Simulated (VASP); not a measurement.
**CaS: single point with PBE**

CaS:

```
Ca S
1.0
     0.00000    2.79927    2.79927
     2.79927    0.00000    2.79927
     2.79927    2.79927    0.00000
Ca S
1 1
Direct
  0.00000 0.00000 0.00000
  0.50000 0.50000 0.50000
```

```
Program                : VASP 6.6.1
Task                   : single point
Functional             : PBE
Potentials or basis    : VASP PAW PBE potentials, release 64 (Ca_sv, S)
Cutoff                 : 500 eV
k mesh                 : 2 × 2 × 2
Occupations            : gaussian, width 0.01 eV
Spin                   : no spin polarisation
Dipole correction      : no
Further INCAR settings : ALGO = Normal; EDIFF = 1e-06; NBANDS = 15
```

| Item | Value |
| --- | --- |
| Pressure | 7.8 GPa |
| Band gap on the k mesh | 2.02 eV, indirect (least direct gap 2.89 eV) |

Levels at points of the mesh, in eV from the valence-band top:
```tsv
k point	band 6	band 7	band 8	band 9	band 10	band 11
(0.00, 0.00, 0.00)	0.00	0.00	0.00	3.89	3.89	3.89
(0.50, 0.00, 0.00)	-3.37	-1.32	-1.32	5.19	5.99	6.05
(0.50, 0.50, 0.00)	-2.45	-0.87	-0.87	2.02	5.41	6.10
```

Run time: 8 s on 1 thread of Intel(R) Xeon(R) Platinum 8375C CPU @ 2.90GHz (Ice Lake) (shared host), peak memory 0.16 GiB.

Caveat: the k points lie up to 0.97 Å⁻¹ apart. A hybrid or GW would open this gap; PBE tends to underestimate it.
